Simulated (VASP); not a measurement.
Set up this calculation in VASP 6.6.1, as the native input.

| Quantity | Value |
| --- | --- |
| Task | single point |
| Functional | PBE |
| Potentials or basis | VASP PAW PBE potentials, release 64 (Al, P) |
| Cutoff | 520 eV |
| k mesh | 2 × 2 × 2 |
| Occupations | fermi-dirac, width 0.1 eV |
| Spin | no spin polarisation |
| Dipole correction | no |
| Further INCAR settings | LREAL = Auto; ALGO = Normal; EDIFF = 1e-06; NBANDS = 72 |

The structure of Al32P (a cell with a defect) lies in POSCAR:

```
Al32P
1.0
    8.1000000000      0.0000000000      0.0000000000
    0.0000000000      8.1000000000      0.0000000000
    0.0000000000      0.0000000000      8.1000000000
Al P
32 1
Direct
    0.4845061728      0.0067160494     -0.0133827160
    0.7475308642      0.2376543210     -0.0092345679
    0.7625802469      0.0023950617      0.2666543210
   -0.0153580247      0.0157530864     -0.0100123457
    0.2722962963      0.2481481481     -0.0076296296
    0.4976296296      0.5074938272     -0.0115802469
    0.7258024691      0.7459135802      0.0336543210
    0.2475555556      0.0068518519      0.2695925926
    0.5094074074      0.2062592593      0.2915185185
    0.7745925926      0.4783703704      0.2459876543
    0.5000617284     -0.0217283951      0.5313456790
    0.7595432099      0.2565061728      0.5263580247
    0.7106419753     -0.0208888889      0.7225679012
   -0.0020370370      0.5004197531     -0.0335061728
    0.2548271605      0.7750123457     -0.0147407407
   -0.0131975309      0.2181234568      0.2521358025
    0.1867037037      0.4452962963      0.2342962963
    0.4970370370      0.8470864198      0.2413209877
    0.0145061728     -0.0039876543      0.5211851852
    0.2527037037      0.2384691358      0.4946419753
    0.5417160494      0.4881728395      0.5288148148
    0.7674444444      0.7361358025      0.4593333333
    0.2512592593     -0.0231358025      0.7635925926
    0.5157407407      0.2129753086      0.7513950617
    0.7755802469      0.4759629630      0.7523827160
    0.0132098765      0.7402716049      0.2259012346
    0.0114197531      0.5226790123      0.5021728395
    0.2195802469      0.7841728395      0.5060987654
    0.0405555556      0.2335185185      0.7294814815
    0.2532962963      0.5046419753      0.7625308642
    0.5068765432      0.7394444444      0.7420864198
    0.0041975309      0.7632592593      0.7334444444
    0.3827407407      0.5971234568      0.3114691358
```

One way to write it, as run:

INCAR

```
SYSTEM = Al32P
PREC = Accurate ; ENCUT = 520
EDIFF = 1E-6 ; ISMEAR = -1
SIGMA = 0.1 ; LREAL = Auto
LASPH = .True. ; NELM = 100
ALGO = Normal ; ISIF = 2
LWAVE = .False. ; LCHARG = .False.
GGA = PE ; NBANDS = 72
```

KPOINTS

```
Automatic mesh
0
Gamma
  2 2 2
  0 0 0
```

Potentials or basis: VASP PAW PBE potentials, release 64 (Al, P).

Command:

```console
$ cat potpaw_PBE.64/Al/POTCAR potpaw_PBE.64/P/POTCAR > POTCAR
$ mpirun -np 1 vasp_std > vasp.out
```

It gave:

* Pressure: 7.8 GPa
* Largest force: 4.045 eV/Å
* Band gap on the k mesh: zero (an odd number of electrons rules out a gap without spin polarisation)

Caveat: the k points lie up to 0.39 Å⁻¹ apart, too coarse for converged energies and pressures of a metal.

It took 2.9 min on 1 thread of Intel(R) Xeon(R) 6975P-C (Granite Rapids) (shared host), peak memory 0.55 GiB.
